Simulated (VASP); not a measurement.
Set up this calculation in VASP 6.6.1, as the native input.

```yaml
Task: single point
Functional: PBE
Dispersion: D3(BJ)
Potentials_or_basis: VASP PAW PBE potentials, release 64 (Al, Si)
Cutoff: 400 eV
k_mesh: 2 × 2 × 2
Occupations: gaussian, width 0.05 eV
Spin: no spin polarisation
Dipole_correction: no
Further_INCAR_settings: LREAL = Auto; ALGO = Normal; EDIFF = 1e-06; NBANDS = 72
```

The structure of Al32Si (a cell with a defect) lies in POSCAR:

```
Al32Si
1.0
    8.1000000000      0.0000000000      0.0000000000
    0.0000000000      8.1000000000      0.0000000000
    0.0000000000      0.0000000000      8.1000000000
Al Si
32 1
Direct
    0.4945786420      0.0001909877      0.0026340741
    0.7502492593      0.2603565432      0.0129353086
    0.7502108642     -0.0176696296      0.2369506173
    0.0057839506      0.0002020988      0.0026614815
    0.2501891358      0.2524724691     -0.0092056790
    0.4987301235      0.5007638272      0.0000643210
    0.7501793827      0.7352435802     -0.0406055556
    0.2502124691      0.0053502469      0.2441807407
    0.4779203704      0.2407424691      0.2432569136
    0.7503286420      0.6265145679      0.2469056790
    0.4722208642     -0.0084477778      0.5004579012
    0.7500446914      0.1554602469      0.5344009877
    0.7502277778      0.0006244444      0.7967107407
    0.0015816049      0.5008145679      0.0001556790
    0.2501591358      0.7480576543     -0.0080565432
    0.0227502469      0.2407860494      0.2430860494
    0.2502139506      0.4963867901      0.2461941975
    0.4679164198      0.7596649383      0.2482466667
    0.0280170370     -0.0083388889      0.5004369136
    0.2502279012      0.2573129630      0.5044167901
    0.5040238272      0.5020000000      0.4942904938
    0.7500477778      0.7804437037      0.5311908642
    0.2501554321     -0.0007290123      0.7563014815
    0.5002045679      0.2474613580      0.7510458025
    0.7501527160      0.4832633333      0.7328854321
    0.0325682716      0.7596664198      0.2482275309
   -0.0035837037      0.5020316049      0.4943000000
    0.2501455556      0.7357170370      0.5056843210
   -0.0000613580      0.2474481481      0.7510154321
    0.2501366667      0.4956301235      0.7526056790
    0.4927497531      0.7469497531      0.7480181481
    0.0075254321      0.7469271605      0.7480151852
    0.7504607407      0.3501471605      0.3234656790
```

The input as run:

INCAR

```
SYSTEM = Al32Si
ALGO     = Normal         ! electronic algorithm
EDIFF    = 1E-6           ! SCF threshold, eV
ENCUT    = 400            ! plane-wave cutoff, eV
GGA      = PE             ! functional
GGA_COMPAT= .FALSE.      
ISIF     = 2              ! what is computed and relaxed
ISMEAR   = 0              ! smearing method
IVDW     = 12             ! dispersion correction
LASPH    = .TRUE.         ! aspherical terms in the spheres
LCHARG   = .FALSE.        ! write CHGCAR
LREAL    = Auto         
LWAVE    = .FALSE.        ! write WAVECAR
NBANDS   = 72             ! bands
NELM     = 120            ! most SCF steps
PREC     = Accurate       ! precision mode
SIGMA    = 0.05           ! smearing width, eV
```

KPOINTS

```
k-points
0
G
  2 2 2
  0 0 0
```

Potentials or basis: VASP PAW PBE potentials, release 64 (Al, Si).

Launch:

```console
$ cat potpaw_PBE.64/Al/POTCAR potpaw_PBE.64/Si/POTCAR > POTCAR
$ mpirun -np 1 vasp_std > vasp.out
```

It gave:

```yaml
Pressure: 0.7 GPa
Largest_force: 0.344 eV/Å
Band_gap_on_the_k_mesh: zero (bands 50 and 51 overlap by 1.11 eV)
Dispersion_energy_per_atom: -0.346 eV
```

Caveat: the k points lie up to 0.39 Å⁻¹ apart, too coarse for converged energies and pressures of a metal.

Run time: 8.4 min on 1 thread of Intel Xeon 8259CL (shared host), peak memory 0.44 GiB.
